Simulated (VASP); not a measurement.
# NdZrS2 (P-6m2) in VASP: further runs

NdZrS2 is run at these levels: PBE; tasks: single point, relaxation of shape and atoms at fixed volume.

Everything below comes from runs of VASP 6.6.1. Logs are shortened: lines on timing, memory, paths and dates and some standing lists are left out, and cuts for length are marked.

## Step 1: The cell of the first run

The structure is hexagonal, space group P-6m2 (No. 187). The conventional cell has a = 3.495 Å, b = 3.495 Å, c = 7.158 Å, α = 90.00°, β = 90.00°, γ = 120.00°. Within 3.7 Å of Nd (site symmetry -6m2) lie 6 S at 2.82 Å and 6 Nd at 3.50 Å and 2 Zr at 3.58 Å. Within 3.6 Å of Zr (site symmetry -6m2) lie 6 S at 2.58 Å and 6 Zr at 3.50 Å and 2 Nd at 3.58 Å. S (site symmetry 3m) has 3 Zr at 2.58 Å and 3 Nd at 2.82 Å and 7 S at 3.22 to 3.50 Å within 3.5 Å.

## Step 2: Single point, PBE (18.94 Å³/atom)

INCAR reads:

```
  PREC = Accurate
  ENCUT = 520
  EDIFF = 1E-7
  ISMEAR = 0
  SIGMA = 0.1
  LREAL = False
  LASPH = True
  NELM = 60
  ALGO = Normal
  ISIF = 2
  LWAVE = False
  LCHARG = False
  GGA = PE
  NBANDS = 27
```

KPOINTS reads:

```
Automatic mesh
0
Gamma
  12 12 6
```

POSCAR reads:

```
NdZrS2
1.0
    3.4954584913      0.0000000000      0.0000000000
   -1.7477292457      3.0271558514      0.0000000000
    0.0000000000      0.0000000000      7.1583110246
Nd Zr S
1 1 2
Direct
    0.6666666667      0.3333333333      0.5000000000
    0.6666666667      0.3333333333      0.0000000000
    0.3333333333      0.6666666667      0.2250835180
    0.3333333333      0.6666666667      0.7749164820
```

Potentials or basis: VASP PAW PBE potentials, release 64 (Nd, Zr_sv, S).

Command:

```bash
cat potpaw_PBE.64/Nd/POTCAR potpaw_PBE.64/Zr_sv/POTCAR potpaw_PBE.64/S/POTCAR > POTCAR
mpirun -np 1 vasp_std > vasp.out
```

OUTCAR:

```text
PREC = Accurate
   ENCUT = 520
   EDIFF = 1E-7
   ISMEAR = 0
   LREAL = False
   LASPH = True
   NELM = 60
   ISIF = 2
   GGA = PE

 ion  position               nearest neighbor table
   1  0.667  0.333  0.500-   3 2.82   4 2.82   3 2.82   4 2.82   3 2.82   4 2.82   2 3.58   2 3.58

   2  0.667  0.333  0.000-   3 2.58   4 2.58   3 2.58   4 2.58   3 2.58   4 2.58   1 3.58   1 3.58

   3  0.333  0.667  0.225-   2 2.58   2 2.58   2 2.58   1 2.82   1 2.82   1 2.82
   4  0.333  0.667  0.775-   2 2.58   2 2.58   2 2.58   1 2.82   1 2.82   1 2.82

  LATTYP: Found a hexagonal cell.
 ALAT       =     3.4954584913
 C/A-ratio  =     2.0478890087

  Lattice vectors:

 A1 = (   3.4954584913,   0.0000000000,   0.0000000000)
 A2 = (  -1.7477292457,   3.0271558514,   0.0000000000)
 A3 = (   0.0000000000,   0.0000000000,   7.1583110246)

Analysis of symmetry for initial positions (statically):
=====================================================================
 Subroutine PRICEL returns:
 Original cell was already a primitive cell.

 Routine SETGRP: Setting up the symmetry group for a
 hexagonal supercell.

 Subroutine GETGRP returns: Found 12 space group operations
 (whereof 12 operations were pure point group operations)
 out of a pool of 24 trial point group operations.

The static configuration has the point symmetry D_3h.

Analysis of symmetry for dynamics (positions and initial velocities):
=====================================================================
 Subroutine PRICEL returns:
 Original cell was already a primitive cell.

 Routine SETGRP: Setting up the symmetry group for a
 hexagonal supercell.

 Subroutine GETGRP returns: Found 12 space group operations
 (whereof 12 operations were pure point group operations)
 out of a pool of 24 trial point group operations.

The dynamic configuration has the point symmetry D_3h.

 Subroutine INISYM returns: Found 12 space group operations
 (whereof 12 operations are pure point group operations),
 and found     1 'primitive' translations

----------------------------------------------------------------------------------------

                                     Primitive cell

  volume of cell :      75.7442

  direct lattice vectors                    reciprocal lattice vectors
     3.495458491  0.000000000  0.000000000     0.286085503  0.165171542  0.000000000
    -1.747729246  3.027155851  0.000000000     0.000000000  0.330343084  0.000000000
     0.000000000  0.000000000  7.158311025     0.000000000  0.000000000  0.139697758

  length of vectors
     3.495458491  3.495458491  7.158311025     0.330343084  0.330343084  0.139697758

  position of ions in fractional coordinates (direct lattice)
     0.666666667  0.333333333  0.500000000
     0.666666667  0.333333333  0.000000000
     0.333333333  0.666666667  0.225083518
     0.333333333  0.666666667  0.774916482

  ion indices of the primitive-cell ions
   primitive index   ion index
                 1           1
                 2           2
                 3           3
                 4           4

----------------------------------------------------------------------------------------

 KPOINTS: Automatic mesh

Automatic generation of k-mesh.
 Grid dimensions read from file:
 generate k-points for:   12   12    6

 Generating k-lattice:

  Cartesian coordinates                     Fractional coordinates (reciprocal lattice)
     0.023840459  0.013764295  0.000000000     0.083333333  0.000000000  0.000000000
     0.000000000  0.027528590  0.000000000     0.000000000  0.083333333  0.000000000
     0.000000000  0.000000000  0.023282960     0.000000000  0.000000000  0.166666667

  Length of vectors
     0.027528590  0.027528590  0.023282960

  Shift w.r.t. Gamma in fractional coordinates (k-lattice)
     0.000000000  0.000000000  0.000000000

 Subroutine IBZKPT returns following result:
 ===========================================

 Found     76 irreducible k-points:

 Following reciprocal coordinates:
            Coordinates               Weight
  0.000000  0.000000  0.000000      1.000000
  0.083333  0.000000  0.000000      6.000000
  0.166667  0.000000  0.000000      6.000000
  0.250000  0.000000  0.000000      6.000000
  0.333333  0.000000  0.000000      6.000000
  0.416667  0.000000  0.000000      6.000000
[... 16 lines left out ...]
  0.250000  0.000000  0.166667     12.000000
  0.333333  0.000000  0.166667     12.000000
 [... further k-points ...]
   k-points           NKPTS =     76   k-points in BZ     NKDIM =     76   number of bands    NBANDS=     27
   number of dos      NEDOS =    301   number of ions     NIONS =      4
   total plane-waves  NPLWV =  42336
   dimension x,y,z NGX =    28 NGY =   28 NGZ =   54
   dimension x,y,z NGXF=    56 NGYF=   56 NGZF=  108
   ions per type =               1   1   2
   NGX,Y,Z   is equivalent  to a cutoff of  13.32, 13.32, 12.54 a.u.
   NGXF,Y,Z  is equivalent  to a cutoff of  26.63, 26.63, 25.08 a.u.
[... 62 lines left out ...]
 cond. band min:       8.8395318166   @ k =   0.0833   0.0000   0.5000
 fundamental gap:      0.0002349289
 Fermi energy:         8.8393080635

 k-point     1 :       0.0000    0.0000    0.0000
  band No.  band energies     occupation
      1     -40.2498      2.00000
      2     -28.1643      2.00000
      3     -18.4618      2.00000
      4     -18.1772      2.00000
      5     -18.1772      2.00000
      6     -10.0863      2.00000
[... 19 lines left out ...]
     26       9.7920      0.00000
     27      11.2208      0.00000

 k-point     2 :       0.0833    0.0000    0.0000
  band No.  band energies     occupation
      1     -40.2474      2.00000
      2     -28.1533      2.00000
      3     -18.4547      2.00000
      4     -18.2064      2.00000
      5     -18.1833      2.00000
      6     -10.0523      2.00000
[... 19 lines left out ...]
     26      10.0014      0.00000
     27      11.2041      0.00000

 k-point     3 :       0.1667    0.0000    0.0000
  band No.  band energies     occupation
      1     -40.2407      2.00000
      2     -28.1233      2.00000
      3     -18.4353      2.00000
      4     -18.2854      2.00000
      5     -18.2001      2.00000
      6      -9.9567      2.00000
[... 19 lines left out ...]
     26      10.4593      0.00000
     27      11.2643      0.00000

 k-point     4 :       0.2500    0.0000    0.0000
  band No.  band energies     occupation
      1     -40.2316      2.00000
      2     -28.0817      2.00000
      3     -18.4086      2.00000
      4     -18.3911      2.00000
      5     -18.2230      2.00000
      6      -9.8184      2.00000
[... 19 lines left out ...]
     26      11.0084      0.00000
     27      11.3163      0.00000

 k-point     5 :       0.3333    0.0000    0.0000
  band No.  band energies     occupation
      1     -40.2225      2.00000
      2     -28.0397      2.00000
      3     -18.4944      2.00000
      4     -18.3817      2.00000
      5     -18.2457      2.00000
      6     -10.0616      2.00000
[... 19 lines left out ...]
     26      11.5217      0.00000
     27      11.5600      0.00000

 k-point     6 :       0.4167    0.0000    0.0000
  band No.  band energies     occupation
      1     -40.2158      2.00000
      2     -28.0085      2.00000
      3     -18.5685      2.00000
      4     -18.3620      2.00000
      5     -18.2622      2.00000
      6     -10.3071      2.00000
[... 444 lines left out ...]
      1     -40.2474      2.00000
      2     -28.1534      2.00000
      3     -18.4535      2.00000
      4     -18.2064      2.00000
      5     -18.1833      2.00000
      6     -10.0707      2.00000
[... 19 lines left out ...]
     26       9.9661      0.00000
     27      11.1152      0.00000

 k-point    22 :       0.1667    0.0000    0.1667
  band No.  band energies     occupation
      1     -40.2407      2.00000
      2     -28.1233      2.00000
      3     -18.4342      2.00000
      4     -18.2854      2.00000
      5     -18.2001      2.00000
      6      -9.9720      2.00000
[... 19 lines left out ...]
     26      10.3989      0.00000
     27      11.1904      0.00000

 k-point    23 :       0.2500    0.0000    0.1667
  band No.  band energies     occupation
      1     -40.2316      2.00000
      2     -28.0818      2.00000
      3     -18.4076      2.00000
      4     -18.3911      2.00000
      5     -18.2230      2.00000
      6      -9.8300      2.00000
[... 19 lines left out ...]
     26      10.8637      0.00000
     27      11.2987      0.00000

 k-point    24 :       0.3333    0.0000    0.1667
  band No.  band energies     occupation
      1     -40.2225      2.00000
      2     -28.0397      2.00000
      3     -18.4943      2.00000
      4     -18.3809      2.00000
      5     -18.2457      2.00000
      6     -10.0619      2.00000
[... 19 lines left out ...]
     26      11.2290      0.00000
     27      11.5948      0.00000

 [... further k-points ...]

------------------------ aborting loop because EDIFF is reached ----------------------------------------

  FORCE on cell =-STRESS in cart. coord.  units (eV):
  Direction    XX          YY          ZZ          XY          YZ          ZX
  --------------------------------------------------------------------------------------
  -------------------------------------------------------------------------------------
  Total        2.6729804      2.6729804      3.9943631     -0.0000000      0.0000000      0.0000000
  in kB       56.5401378     56.5401378     84.4906467     -0.0000000      0.0000000      0.0000000
  external PRESSURE =      65.8569741 kB  Pullay stress =       0.0000000 kB

 VOLUME and BASIS-vectors are now :
 -----------------------------------------------------------------------------
  energy-cutoff  :      520.00
  volume of cell :       75.74
      direct lattice vectors                 reciprocal lattice vectors
     3.495458491  0.000000000  0.000000000     0.286085503  0.165171542  0.000000000
    -1.747729246  3.027155851  0.000000000     0.000000000  0.330343084  0.000000000
     0.000000000  0.000000000  7.158311025     0.000000000  0.000000000  0.139697758

 POSITION                                       TOTAL-FORCE (eV/Angst)
 -----------------------------------------------------------------------------------
      1.74773      1.00905      3.57916        -0.000000      0.000000      0.000000
      1.74773      1.00905      0.00000         0.000000      0.000000      0.000000
     -0.00000      2.01810      1.61122        -0.000000      0.000000      0.284949
     -0.00000      2.01810      5.54709        -0.000000      0.000000     -0.284949
 -----------------------------------------------------------------------------------
    total drift:                               -0.000001      0.000000      0.000000

  FREE ENERGIE OF THE ION-ELECTRON SYSTEM (eV)
  ---------------------------------------------------
  free  energy   TOTEN  =       -28.2548486302 eV

  energy  without entropy=      -28.1202454512  energy(sigma->0) =      -28.18754704
```

It took 4.9 min on 1 thread of Intel Xeon 6975P-C (Granite Rapids), shared host; peak memory 0.32 GiB.

What came out:

| Item | Value |
| --- | --- |
| Free energy | -28.2548 eV |
| Pressure | 6.6 GPa |
| Largest force | 0.285 eV/Å |
| Band gap on the k mesh | zero (bands 19 and 20 overlap by 0.12 eV) |

Forces on the atoms (eV/Å):
```
Nd   0.000  0.000  0.000
Zr   0.000  0.000  0.000
S    0.000  0.000  0.285
S    0.000  0.000 -0.285
```

Stress tensor (GPa, compression positive):
```
5.65 0.00 0.00
0.00 5.65 0.00
0.00 0.00 8.45
```

Levels at points of the mesh, in eV from the Fermi level:
```
           k point  band 15  band 16  band 17  band 18  band 19  band 20  band 21  band 22  band 23  band 24
(0.00, 0.00, 0.00)    -3.06    -2.75    -1.94    -0.28     0.10     0.10     0.13     0.13     0.29     0.45
(0.50, 0.00, 0.00)    -4.26    -3.01    -1.65    -0.02    -0.01     0.04     0.19     0.25     0.33     0.38
(0.00, 0.00, 0.50)    -3.01    -3.01    -0.52    -0.29     0.02     0.02     0.23     0.23     0.37     0.45
(0.50, 0.00, 0.50)    -3.86    -3.55    -0.86    -0.20    -0.01     0.04     0.09     0.27     0.29     0.36
```

Caveat: the cell stands under pressure; spin-orbit coupling is left out, which moves the levels of the heavy elements; the run has no spin polarisation; semilocal functionals describe open f shells poorly, which spoils levels, moments and volumes. With open d or f shells a metallic result of PBE can be an artefact of self-interaction; +U or a hybrid may open a gap.

## Step 3: Single point, PBE (19.56 Å³/atom)

This run uses another cell than the first one, of 19.56 Å³/atom.

INCAR reads:

```
SYSTEM = NdZrS2
PREC = Accurate
ENCUT = 520
EDIFF = 1E-7
ISMEAR = 0
SIGMA = 0.1
LREAL = .False.
LASPH = .True.
NELM = 60
ALGO = Normal
ISIF = 2
LWAVE = .False.
LCHARG = .False.
GGA = PE
NBANDS = 27
```

KPOINTS reads:

```
regular mesh
0
Gamma
  12 12 6
  0 0 0
```

POSCAR reads:

```
NdZrS2
1.0
    3.5404609293      0.0000000000      0.0000000000
   -1.7702304646      3.0661291059      0.0000000000
    0.0000000000      0.0000000000      7.2075176053
Nd Zr S
1 1 2
Direct
    0.6666666667      0.3333333333      0.5000000000
    0.6666666667      0.3333333333      0.0000000000
    0.3333333333      0.6666666667      0.2244296703
    0.3333333333      0.6666666667      0.7755703297
```

Potentials or basis: VASP PAW PBE potentials, release 64 (Nd, Zr_sv, S).

Command:

```bash
cat potpaw_PBE.64/Nd/POTCAR potpaw_PBE.64/Zr_sv/POTCAR potpaw_PBE.64/S/POTCAR > POTCAR
mpirun -np 1 vasp_std > vasp.out
```

Run time: 6.5 min. Hardware: 1 thread of Intel Xeon 6975P-C (Granite Rapids), shared host; peak memory 0.32 GiB.

The run converged. Its results:

- Free energy: -28.3221 eV
- Pressure: 2.9 GPa
- Largest force: 0.235 eV/Å
- Band gap on the k mesh: zero (bands 19 and 20 overlap by 0.11 eV)

Forces on the atoms (eV/Å):
```
Nd   0.000  0.000  0.000
Zr   0.000  0.000  0.000
S    0.000  0.000  0.235
S    0.000  0.000 -0.235
```

Stress tensor (GPa, compression positive):
```
2.15 0.00 0.00
0.00 2.15 0.00
0.00 0.00 4.39
```

Levels at points of the mesh, in eV from the Fermi level:
```
           k point  band 15  band 16  band 17  band 18  band 19  band 20  band 21  band 22  band 23  band 24
(0.00, 0.00, 0.00)    -3.06    -2.76    -1.85    -0.27     0.10     0.10     0.11     0.11     0.29     0.42
(0.50, 0.00, 0.00)    -4.15    -3.04    -1.57    -0.03     0.00     0.04     0.17     0.24     0.32     0.35
(0.00, 0.00, 0.50)    -3.02    -3.02    -0.47    -0.27     0.02     0.02     0.21     0.21     0.40     0.42
(0.50, 0.00, 0.50)    -3.82    -3.55    -0.82    -0.17     0.00     0.03     0.07     0.25     0.27     0.35
```

Caveat: spin-orbit coupling is left out, which moves the levels of the heavy elements; the run has no spin polarisation; semilocal functionals describe open f shells poorly, which spoils levels, moments and volumes. Spin polarisation is off, so any magnetic state and its effect on volume and gap are missing.

## Step 4: Relaxation of shape and atoms at fixed volume, PBE (22.89 Å³/atom)

This run uses another cell than the first one, of 22.89 Å³/atom.

INCAR reads:

```
  ALGO = Normal
  EDIFF = 1E-7
  EDIFFG = -0.01
  ENCUT = 500
  GGA = PE
  GGA_COMPAT = F
  IBRION = 2
  ISIF = 4
  ISMEAR = 0
  LASPH = T
  LCHARG = F
  LMAXMIX = 6
  LREAL = F
  LWAVE = F
  NELM = 200
  NELMIN = 4
  NSW = 50
  PREC = Accurate
  SIGMA = 0.1
```

KPOINTS reads:

```
k-points
0
Gamma
  12 12 6
```

POSCAR reads:

```
NdZrS2
1.0
    3.7513865592      0.0000000000      0.0000000000
   -1.8756932796      3.2487960597      0.0000000000
    0.0000000000      0.0000000000      7.5125351935
Nd Zr S
1 1 2
Direct
    0.6666666667      0.3333333333      0.5000000000
    0.6666666667      0.3333333333      0.0000000000
    0.3333333333      0.6666666667      0.2212586534
    0.3333333333      0.6666666667      0.7787413466
```

Potentials or basis: VASP PAW PBE potentials, release 64 (Nd_3, Zr_sv, S), 4f in core.

Command:

```bash
cat potpaw_PBE.64/Nd_3/POTCAR potpaw_PBE.64/Zr_sv/POTCAR potpaw_PBE.64/S/POTCAR > POTCAR
mpirun -np 1 vasp_std > vasp.out
```

Wall time 5.1 min (1 thread of AMD EPYC 7R13 (Zen 3), shared host); peak memory 0.29 GiB.

Results (log left out):

```
Free energy               : -28.0138 eV
Energy gained by relaxing : 0.3 meV/atom
Ionic steps               : 5
Pressure after relaxing   : -7.7 GPa
Band gap on the k mesh    : zero (an odd number of electrons rules out a gap without spin polarisation)
```

Step by step:
```csv
step,energy change (eV),largest force (eV/Å),pressure (GPa),volume (Å³)
1,0.0000,0.0871,-7.83,91.56
2,-0.0009,0.0420,-7.76,91.56
3,-0.0010,0.0173,-7.73,91.56
4,-0.0011,0.0109,-7.72,91.56
5,-0.0011,0.0006,-7.71,91.56
```

Final structure:
```xyz
4
Lattice="3.7554 0.0000 0.0000 -1.8777 3.2523 0.0000 0.0000 0.0000 7.4966" Properties=species:S:1:pos:R:3 pbc="T T T"
Nd    1.8777    1.0841    3.7483
Zr    1.8777    1.0841    7.4966
S     0.0000    2.1682    1.6490
S     0.0000    2.1682    5.8476
```

Levels at points of the mesh, in eV from the Fermi level:
```csv
k point,band 15,band 16,band 17,band 18,band 19,band 20,band 21
"(0.00, 0.00, 0.00)",-2.93,-2.64,-1.66,0.71,0.71,1.26,1.84
"(0.50, 0.00, 0.00)",-3.64,-3.02,-1.29,-0.02,2.07,2.52,2.56
"(0.00, 0.00, 0.50)",-2.94,-2.94,0.11,0.42,0.89,0.89,1.14
"(0.50, 0.00, 0.50)",-3.63,-3.43,-0.51,-0.26,1.76,1.84,2.28
```

Caveat: spin-orbit coupling is left out, which moves the levels of the heavy elements; the 4f electrons are frozen in the core, so they carry no moment and show no levels; the run has no spin polarisation. With open d or f shells a metallic result of PBE can be an artefact of self-interaction; +U or a hybrid may open a gap.

## Step 5: Summary

| task | potentials or basis | cell | cutoff (eV) | gap on the mesh (eV) | pressure (GPa) | largest force (eV/Å) |
| --- | --- | --- | --- | --- | --- | --- |
| single point | VASP PAW PBE potentials, release 64 (Nd, Zr_sv, S) | a = 3.495, b = 3.495, c = 7.158 Å, angles 90.0, 90.0, 120.0°, 4 atoms, atomic positions A | 520 | none | 6.6 | 0.28 |
| single point | VASP PAW PBE potentials, release 64 (Nd, Zr_sv, S) | a = 3.540, b = 3.540, c = 7.208 Å, angles 90.0, 90.0, 120.0°, 4 atoms, atomic positions B | 520 | none | 2.9 | 0.24 |
| relaxation of shape and atoms at fixed volume | VASP PAW PBE potentials, release 64 (Nd_3, Zr_sv, S), 4f in core | relaxed from a = 3.751, b = 3.751, c = 7.513 Å, angles 90.0, 90.0, 120.0°, 4 atoms, atomic positions C | 500 | none | -7.7 | - |

Alike in all rows: level PBE; no spin polarisation; k mesh 12 × 12 × 6; smearing gaussian 0.1 eV.

Caveats: spin-orbit coupling is left out, which moves the levels of the heavy elements; the run has no spin polarisation; semilocal functionals describe open f shells poorly, which spoils levels, moments and volumes (at least some runs); the cell stands under pressure (at least some runs); the 4f electrons are frozen in the core, so they carry no moment and show no levels (at least some runs).

Absolute energies hang on the potentials; compare differences alone.
